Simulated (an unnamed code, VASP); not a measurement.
One calculation of AlNi, two programs

INCAR

```
ALGO = Fast ; EDIFF = 1E-6
ENCUT = 520 ; GGA = PE
ISIF = 2 ; ISMEAR = 0
LASPH = True ; LCHARG = True
LELF = True ; LREAL = False
LVHAR = True ; LWAVE = False
NBANDS = 28 ; NELM = 100
PREC = Accurate ; SIGMA = 0.15
```

Contents of KPOINTS:

```
k-points
0
Gamma
  15 15 5
```

The input POSCAR:

```
AlNi
1.0
    0.0000000000     -2.8927237813      0.0000000000
    0.0000000000      0.0000000000     -2.8927237813
    9.3781713440      0.0000000000      0.0000000000
Al Ni
3 3
Direct
    1.0000000000      0.0000000000      0.6940189371
    1.0000000000      0.0000000000      0.0771132152
    1.0000000000      0.0000000000      0.3855660762
    0.5000000000      0.5000000000      0.8482453676
    0.5000000000      0.5000000000      0.2313396457
    0.5000000000      0.5000000000      0.5397925066
```

Input for the unnamed code:

```yaml
crystal:
  lattice:
    - [0.0, -2.8927237813, 0.0]
    - [0.0, 0.0, -2.8927237813]
    - [9.378171344, 0.0, 0.0]
  atoms:
    - { symbol: Al, position: [1.0, 0.0, 0.6940189371] }
    - { symbol: Al, position: [1.0, 0.0, 0.0771132152] }
    - { symbol: Al, position: [1.0, 0.0, 0.3855660762] }
    - { symbol: Ni, position: [0.5, 0.5, 0.8482453676] }
    - { symbol: Ni, position: [0.5, 0.5, 0.2313396457] }
    - { symbol: Ni, position: [0.5, 0.5, 0.5397925066] }
basis:
  ecutwfc: 520.0
kpoints:
  mp_grid: { grid: [15, 15, 5] }
hamiltonian:
  xc: pbe
  pseudopotentials: { kind: paw, paw: { folder: soft_1 } }
scf:
  occupations: { method: gaussian, width: 0.15 }
output:
  forces: true
  stress: true
  eigenvalues: true
```

Alike in both runs: task single point; functional PBE; k mesh 15 × 15 × 5; occupations gaussian, width 0.15 eV; no spin polarisation.

|  | VASP | unnamed code |
| --- | --- | --- |
| version | VASP 6.6.1 | unnamed code |
| potentials or method | VASP PAW PBE potentials, release 64 (Al, Ni) | scalar-relativistic, plane waves, PAW |
| plane-wave cutoff (eV) | 520 | 520 |
| valence electrons in the cell | 39 | 63 |

```tsv
	VASP	unnamed code	unnamed code less VASP
gap on the k mesh at the Fermi level (eV)	none	none	-
pressure (GPa)	-6.1	-6.2	-0.12
traceless stress, the component that is largest in VASP (GPa)	-1.79	-1.75	+0.038
rms of the force components (eV/Å)	0.380	0.380	-0.0004
```

Atom by atom the forces differ by 0.003 eV/Å (rms over components). A gap of «none» marks a metal or a gap that the smearing closes. The functional is the same, so the differences come from potentials, cutoffs and numerics. VASP's potentials hold 39 valence electrons a cell and the unnamed code's 63, so a difference there can come from the potentials and not from the codes.

Run times:

|  | unnamed code | VASP |
| --- | --- | --- |
| wall time | 8.3 s | not given |
| run on | 4 threads | 1 core |
| processor | Intel Xeon Gold 6455B (Sapphire Rapids) | Intel Xeon Platinum 8488C (Sapphire Rapids) |
| launch command | `dft run input.yaml --threads 4 --pin off --max-ram 8192MiB --backend cpu --events-out ev --progress --plain --runs-dir out` | `mpirun -np 1 vasp_std > vasp.out` |

Each time is that of a single run on a shared host, so it is rough. A time includes anything else that the run computed. The unnamed code was a development build. These times show the scale of the cost.
